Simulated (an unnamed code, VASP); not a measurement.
PbO: VASP beside the unnamed code

```xyz
4
Lattice="3.9900 0.0000 0.0000 0.0000 3.9900 0.0000 0.0000 0.0000 5.0100" Properties=species:S:1:pos:R:3 pbc="T T T"
Pb    0.0000    1.9950    1.2024
Pb    1.9950    0.0000    3.8076
O     0.0000    0.0000    0.0000
O     1.9950    1.9950    0.0000
```

Alike in both runs: task relaxation of cell and atoms; functional PBE; k mesh 8 × 8 × 6; occupations gaussian, width 0.02 eV; no spin polarisation.

|  | VASP | unnamed code |
| --- | --- | --- |
| version | VASP 6.6.1 | unnamed code |
| potentials or method | VASP PAW PBE potentials, release 64 (Pb_d, O) | scalar-relativistic, plane waves, PAW |
| plane-wave cutoff (eV) | 600 | 420 |
| valence electrons in the cell | 40 | 40 |

```csv
,VASP,unnamed code,unnamed code less VASP
"gap on the k mesh at the Fermi level, each at its own relaxed structure (eV)",1.74,1.80,+0.066
relaxed volume (Å³/atom),22.69,23.02,+0.325
relaxed length of the cell vector where the two differ most in proportion (Å),5.507,5.595,+0.0879
```

Spin-orbit coupling is off throughout.

Cost of the runs:

|  | VASP | unnamed code |
| --- | --- | --- |
| wall time | not given | 130 s |
| run on | 1 core | 1 thread |
| processor | virtual AMD Turin | Arm Neoverse V1 |
| launch command | `mpirun -np 1 vasp_std > vasp.out` | `dft run input.yaml --threads 1 --pin off --max-ram 3072MiB --backend cpu --events-out ev --progress --plain --runs-dir out` |

Each time is that of a single run on a host shared with other jobs, which can slow it. The unnamed code's time covers its whole relaxation, of 14 steps. The unnamed code was a development build. These times show the scale of the cost.
